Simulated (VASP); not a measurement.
# AgPt3 in VASP: single point with PBEsol

Aim: the single point of AgPt3 with PBEsol.

Program: VASP 6.6.1. These are calculated values, not measurements. Logs are shortened: lines on timing, memory, paths and dates and some standing lists are left out, and cuts for length are marked.

### 1 The cell of the first run

The cell holds a slab with vacuum, 8 atoms: a = 2.775 Å, b = 2.775 Å, c = 32.859 Å, α = 90.00°, β = 90.00°, γ = 60.00°.

### 2 Single point, PBEsol

Input file INCAR:

```
SYSTEM = AgPt3
PREC = Accurate
ENCUT = 400
EDIFF = 1E-6
ISMEAR = 0
SIGMA = 0.1
LREAL = .FALSE.
LASPH = .TRUE.
NELM = 120
ALGO = Normal
ISIF = 2
LWAVE = .FALSE.
LCHARG = .FALSE.
LDIPOL = .TRUE.
IDIPOL = 3
DIPOL = 0.5 0.5 0.500
GGA = PS
NBANDS = 51
GGA_COMPAT = .FALSE.
NELMDL = -8
```

Input file KPOINTS:

```
regular mesh
0
G
  18 18 1
  0 0 0
```

Input file POSCAR:

```
AgPt3
1.0
    2.7746870094      0.0000000000      0.0000000000
    1.3873435047      2.4029494377      0.0000000000
    0.0000000000      0.0000000000     32.8586571941
Pt Ag
6 2
Direct
    0.0000000000      0.0000000000      0.2579757818
    0.3333333333      0.3333333333      0.3273530739
    0.6666666667      0.6666666667      0.3957286624
    0.0000000000      0.0000000000      0.4640303790
    0.3333333333      0.3333333333      0.5328409381
    0.6666666667      0.6666666667      0.6024279353
    0.0000000000      0.0000000000      0.6736259494
    0.3333333333      0.3333333333      0.7460172802
```

Potentials or basis: VASP PAW PBE potentials, release 64 (Pt, Ag).

Launch:

```bash
$ cat potpaw_PBE.64/Pt/POTCAR potpaw_PBE.64/Ag/POTCAR > POTCAR
$ mpirun -np 1 vasp_std > vasp.out
```

OUTCAR:

```text
SYSTEM = AgPt3
   PREC = Accurate
   ENCUT = 400
   EDIFF = 1E-6
   ISMEAR = 0
   LREAL = .FALSE.
   LASPH = .TRUE.
   NELM = 120
   ISIF = 2
   GGA = PS
   NELMDL = -8

 ion  position               nearest neighbor table
   1  0.000  0.000  0.258-   2 2.79   2 2.79   2 2.79
   2  0.333  0.333  0.327-   3 2.76   3 2.76   3 2.76   1 2.79   1 2.79   1 2.79
   3  0.667  0.667  0.396-   4 2.76   4 2.76   4 2.76   2 2.76   2 2.76   2 2.76
   4  0.000  0.000  0.464-   3 2.76   3 2.76   3 2.76   5 2.77   5 2.77   5 2.77
   5  0.333  0.333  0.533-   4 2.77   4 2.77   4 2.77   6 2.79   6 2.79   6 2.79
   6  0.667  0.667  0.602-   5 2.79   5 2.79   5 2.79   7 2.84   7 2.84   7 2.84
   7  0.000  0.000  0.674-   6 2.84   6 2.84   6 2.84   8 2.87   8 2.87   8 2.87
   8  0.333  0.333  0.746-   7 2.87   7 2.87   7 2.87

  LATTYP: Found a hexagonal cell.
 ALAT       =     2.7746870094
 C/A-ratio  =    11.8422932326

  Lattice vectors:

 A1 = (  -1.3873435047,  -2.4029494377,   0.0000000000)
 A2 = (   2.7746870094,   0.0000000000,   0.0000000000)
 A3 = (   0.0000000000,   0.0000000000,  32.8586571941)

Analysis of symmetry for initial positions (statically):
=====================================================================
 Subroutine PRICEL returns:
 Original cell was already a primitive cell.

 Routine SETGRP: Setting up the symmetry group for a
 hexagonal supercell.

 Subroutine GETGRP returns: Found  6 space group operations
 (whereof  6 operations were pure point group operations)
 out of a pool of 24 trial point group operations.

The static configuration has the point symmetry C_3v.

Analysis of symmetry for dynamics (positions and initial velocities):
=====================================================================
 Subroutine PRICEL returns:
 Original cell was already a primitive cell.

 Routine SETGRP: Setting up the symmetry group for a
 hexagonal supercell.

 Subroutine GETGRP returns: Found  6 space group operations
 (whereof  6 operations were pure point group operations)
 out of a pool of 24 trial point group operations.

The dynamic configuration has the point symmetry C_3v.

 Subroutine INISYM returns: Found  6 space group operations
 (whereof  6 operations are pure point group operations),
 and found     1 'primitive' translations

----------------------------------------------------------------------------------------

                                     Primitive cell

  volume of cell :     219.0829

  direct lattice vectors                    reciprocal lattice vectors
     2.774687009  0.000000000  0.000000000     0.360401010 -0.208077620  0.000000000
     1.387343505  2.402949438  0.000000000     0.000000000  0.416155240  0.000000000
     0.000000000  0.000000000 32.858657194     0.000000000  0.000000000  0.030433380

  length of vectors
     2.774687009  2.774687009 32.858657194     0.416155240  0.416155240  0.030433380

  position of ions in fractional coordinates (direct lattice)
     0.000000000  0.000000000  0.257975782
     0.333333333  0.333333333  0.327353074
     0.666666667  0.666666667  0.395728662
     0.000000000  0.000000000  0.464030379
     0.333333333  0.333333333  0.532840938
     0.666666667  0.666666667  0.602427935
     0.000000000  0.000000000  0.673625949
     0.333333333  0.333333333  0.746017280

  ion indices of the primitive-cell ions
   primitive index   ion index
                 1           1
                 2           2
                 3           3
                 4           4
                 5           5
                 6           6
                 7           7
                 8           8

----------------------------------------------------------------------------------------

 KPOINTS: regular mesh

Automatic generation of k-mesh.
 Grid dimensions read from file:
 generate k-points for:   18   18    1

 Generating k-lattice:

  Cartesian coordinates                     Fractional coordinates (reciprocal lattice)
     0.020022278 -0.011559868  0.000000000     0.055555556  0.000000000  0.000000000
     0.000000000  0.023119736  0.000000000     0.000000000  0.055555556  0.000000000
     0.000000000  0.000000000  0.030433380     0.000000000  0.000000000  1.000000000

  Length of vectors
     0.023119736  0.023119736  0.030433380

  Shift w.r.t. Gamma in fractional coordinates (k-lattice)
     0.000000000  0.000000000  0.000000000

 Subroutine IBZKPT returns following result:
 ===========================================

 Found     37 irreducible k-points:

 Following reciprocal coordinates:
            Coordinates               Weight
  0.000000  0.000000  0.000000      1.000000
  0.055556 -0.000000  0.000000      6.000000
  0.111111 -0.000000  0.000000      6.000000
  0.166667 -0.000000  0.000000      6.000000
  0.222222 -0.000000  0.000000      6.000000
  0.277778  0.000000  0.000000      6.000000
[... 16 lines left out ...]
  0.444444  0.111111  0.000000     12.000000
  0.500000  0.111111  0.000000     12.000000
 [... further k-points ...]
   k-points           NKPTS =     37   k-points in BZ     NKDIM =     37   number of bands    NBANDS=     51
   number of dos      NEDOS =    301   number of ions     NIONS =      8
   total plane-waves  NPLWV =  69984
   dimension x,y,z NGX =    18 NGY =   18 NGZ =  216
   dimension x,y,z NGXF=    36 NGYF=   36 NGZF=  432
   ions per type =               6   2
   NGX,Y,Z   is equivalent  to a cutoff of  10.78, 10.78, 10.93 a.u.
   NGXF,Y,Z  is equivalent  to a cutoff of  21.57, 21.57, 21.86 a.u.
 SYSTEM =  AgPt3
   PREC   = accura    normal or accurate (medium, high low for compatibility)
   ISTART =      0    job   : 0-new  1-cont  2-samecut
   ICHARG =      2    charge: 1-file 2-atom 10-const
   ISPIN  =      1    spin polarized calculation?
   LNONCOLLINEAR =      F non collinear calculations
   LSORBIT =      F    spin-orbit coupling
   LASPH  =      T    aspherical Exc in radial PAW
   ENCUT  =  400.0 eV  29.40 Ry    5.42 a.u.   4.52  4.52 53.58*2*pi/ulx,y,z
   NELM   =    120;   NELMIN=  2; NELMDL= -8     # of ELM steps
   EDIFF  = 0.1E-05   stopping-criterion for ELM
   LREAL  =      F    real-space projection
[... 7 lines left out ...]
   TEBEG  =    0.0;   TEEND  =   0.0 temperature during run
   PSTRESS=    0.0 pullay stress
   NELECT =      82.0000    total number of electrons
   NUPDOWN=      -1.0000    fix difference up-down
   EMIN   =  10.00;   EMAX   =-10.00  energy-range for DOS
   EFERMI =   0.00;   METHOD = LEGACY
   ISMEAR =     0;   SIGMA  =   0.10  broadening in eV -4-tet -1-fermi 0-gaus
   EFERMI_NEDOS =   21; number of points for ismear=-14 and -15
   IALGO  =     38    algorithm
   IMIX   =      4    mixing-type and parameters
     AMIX     =   0.40;   BMIX     =  1.00
     AMIX_MAG =   1.60;   BMIX_MAG =  1.00
  volume/ion in A,a.u.               =      27.39       184.81
  Fermi-wavevector in a.u.,A,eV,Ry     =   1.179804  2.229507 18.938468  1.391938
  Thomas-Fermi vector in A             =   2.316108
   LORBIT       =      0    0 simple, 1 ext, 2 COOP (PROOUT), +10 PAW based schemes
   GGA     = PS    functional components
   LHFCALC =     F    Hartree Fock is set to
   AEXX    =    0.0000 exact exchange contribution
   IVDW    =     0    specifies the selected vdW correction
   LEPSILON=     F    determine dielectric tensor
   LRPA    =     F    only Hartree local field effects (RPA)
 non-spin polarized calculation
 Gauss-broadening in eV      SIGMA  =   0.10
  energy-cutoff  :      400.00
  volume of cell :      219.08
 maximum number of plane-waves:      4041
   NGX =  9   NGY =  9   NGZ =107

 dipolmoment           0.000000      0.000000      0.004562 electrons x Angstroem

 number of electron      81.9999996 magnetization

 dipolmoment           0.000000      0.000000     -0.040641 electrons x Angstroem

 Free energy of the ion-electron system (eV)
  ---------------------------------------------------
  ext. energy  EPLUGINS =         0.00000000
  ---------------------------------------------------
  free energy    TOTEN  =       -47.22188210 eV

  energy without entropy =      -47.15360168  energy(sigma->0) =      -47.18774189

 E-fermi :   3.5614     XC(G=0):  -7.9871

 val. band max:        3.5604559752   @ k =   0.3333   0.0556   0.0000
 cond. band min:       3.5613808084   @ k =  -0.4444   0.2778   0.0000
 fundamental gap:      0.0009248331
 Fermi energy:         3.5613596833

 k-point     1 :       0.0000    0.0000    0.0000
  band No.  band energies     occupation
      1      -6.5164      2.00000
      2      -5.8279      2.00000
      3      -5.0057      2.00000
      4      -4.2579      2.00000
      5      -3.8690      2.00000
      6      -3.5882      2.00000
[... 43 lines left out ...]
     50       8.0381      0.00000
     51       9.0249      0.00000

 k-point     2 :       0.0556   -0.0000    0.0000
  band No.  band energies     occupation
      1      -6.4069      2.00000
      2      -5.7213      2.00000
      3      -4.9011      2.00000
      4      -4.1529      2.00000
      5      -3.7665      2.00000
      6      -3.4830      2.00000
[... 43 lines left out ...]
     50       8.1104      0.00000
     51       9.0870      0.00000

 k-point     3 :       0.1111   -0.0000    0.0000
  band No.  band energies     occupation
      1      -6.0870      2.00000
      2      -5.4122      2.00000
      3      -4.6010      2.00000
      4      -3.8542      2.00000
      5      -3.4755      2.00000
      6      -3.1870      2.00000
[... 43 lines left out ...]
     50       8.3250      0.00000
     51       9.2619      0.00000
[... 1027 lines left out ...]
 k-point    23 :       0.4444    0.1111    0.0000
  band No.  band energies     occupation
      1      -3.3831      2.00000
      2      -3.0281      2.00000
      3      -2.9135      2.00000
      4      -2.7403      2.00000
      5      -2.6175      2.00000
      6      -2.5796      2.00000
[... 43 lines left out ...]
     50      10.0563      0.00000
     51      10.4711      0.00000

 k-point    24 :       0.5000    0.1111    0.0000
  band No.  band energies     occupation
      1      -3.3544      2.00000
      2      -3.1419      2.00000
      3      -2.8840      2.00000
      4      -2.8056      2.00000
      5      -2.7271      2.00000
      6      -2.6315      2.00000
[... 43 lines left out ...]
     50       9.3768      0.00000
     51       9.7146      0.00000

 [... further k-points ...]

------------------------ aborting loop because EDIFF is reached ----------------------------------------

 vacuum level on the upper side and lower side of the slab       (xc-potential included)        -0.549         0.532

  FORCE on cell =-STRESS in cart. coord.  units (eV):
  Direction    XX          YY          ZZ          XY          YZ          ZX
  --------------------------------------------------------------------------------------
  -------------------------------------------------------------------------------------
  Total       -2.6464541     -2.6464541     -0.3413355     -0.0000000      0.0000000     -0.0000000
  in kB      -19.3538115    -19.3538115     -2.4962244     -0.0000000      0.0000000     -0.0000000
  external PRESSURE =     -13.7346158 kB  Pullay stress =       0.0000000 kB

 VOLUME and BASIS-vectors are now :
 -----------------------------------------------------------------------------
  energy-cutoff  :      400.00
  volume of cell :      219.08
      direct lattice vectors                 reciprocal lattice vectors
     2.774687009  0.000000000  0.000000000     0.360401010 -0.208077620  0.000000000
     1.387343505  2.402949438  0.000000000     0.000000000  0.416155240  0.000000000
     0.000000000  0.000000000 32.858657194     0.000000000  0.000000000  0.030433380

 POSITION                                       TOTAL-FORCE (eV/Angst)
 -----------------------------------------------------------------------------------
      0.00000      0.00000      8.47674        -0.000000     -0.000000      0.019737
      1.38734      0.80098     10.75638        -0.000000     -0.000000     -0.004592
      2.77469      1.60197     13.00311        -0.000000     -0.000000     -0.001797
      0.00000      0.00000     15.24742        -0.000000     -0.000000      0.001551
      1.38734      0.80098     17.50844        -0.000000     -0.000000      0.001080
      2.77469      1.60197     19.79497         0.000000      0.000000     -0.005339
      0.00000      0.00000     22.13444        -0.000000     -0.000000     -0.003886
      1.38734      0.80098     24.51313        -0.000000     -0.000000     -0.006754
 -----------------------------------------------------------------------------------
    total drift:                               -0.000000     -0.000000      0.001693

  FREE ENERGIE OF THE ION-ELECTRON SYSTEM (eV)
  ---------------------------------------------------
  free  energy   TOTEN  =       -47.2218821039 eV

  energy  without entropy=      -47.1536016801  energy(sigma->0) =      -47.18774189

 vacuum level on the upper side and lower side of the slab         8.242         9.361
```

It took 24 min on 1 thread of Oxide Virtual Turin-like, shared host; peak memory 0.35 GiB.

What came out:

```
Free energy            : -47.2219 eV
Largest force          : 0.020 eV/Å
Band gap on the k mesh : zero (bands 41 and 42 overlap by 5.23 eV)
```

Forces on the atoms (eV/Å):
```
Pt   0.000  0.000  0.020
Pt   0.000  0.000 -0.005
Pt   0.000  0.000 -0.002
Pt   0.000  0.000  0.002
Pt   0.000  0.000  0.001
Pt   0.000  0.000 -0.005
Ag   0.000  0.000 -0.004
Ag   0.000  0.000 -0.007
```

Levels at points of the mesh, in eV from the Fermi level:
```tsv
k point	band 38	band 39	band 40	band 41	band 42	band 43	band 44	band 45
(0.00, 0.00, 0.00)	-1.62	-1.62	-1.34	-1.34	-0.86	-0.86	-0.37	-0.34
(0.50, 0.00, 0.00)	0.22	0.33	0.42	0.57	1.15	1.63	1.91	2.41
```

Caveat: the PAW data sets were made with another functional, which shifts forces and pressure a little; spin-orbit coupling is left out, which moves the levels of the heavy elements.
